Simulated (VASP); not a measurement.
# Mn: single point with PBEsol

Mn:

```
Mn
1.0
    -1.37447    1.37447    1.37447
     1.37447   -1.37447    1.37447
     1.37447    1.37447   -1.37447
Mn
1
Direct
  0.00000 0.00000 0.00000
```

```yaml
Program: VASP 6.6.1
Task: single point
Functional: PBEsol
Potentials_or_basis: VASP PAW PBE potentials, release 64 (Mn_pv)
Cutoff: 520 eV
k_mesh: 10 × 10 × 10
Occupations: gaussian, width 0.1 eV
Spin: no spin polarisation
Dipole_correction: no
Further_INCAR_settings: ALGO = Normal; EDIFF = 1e-07; NBANDS = 12
```

```
Pressure : 0.0 GPa
```

Levels at points of the mesh, in eV from the Fermi level:
```
           k point  band 2  band 3  band 4  band 5  band 6  band 7  band 8  band 9  band 10  band 11
(0.00, 0.00, 0.00)  -47.85  -47.85   -8.84   -1.67   -1.67   -1.67    0.33    0.33    24.00    24.00
(0.50, 0.00, 0.00)  -48.12  -47.85   -5.19   -3.21    0.34    0.65    0.68    2.05     9.66    18.20
(0.50, 0.50, 0.50)  -48.44  -48.44   -5.08   -5.08    1.66    1.66    1.66   10.86    10.86    10.86
```

Wall time 6.5 s on 1 thread of Intel Xeon 8259CL, on a shared host, peak memory 0.12 GiB.

Caveat: the PAW data sets were made with another functional, which shifts forces and pressure a little; the run has no spin polarisation. Spin polarisation is off, so any magnetic state and its effect on volume and gap are missing.
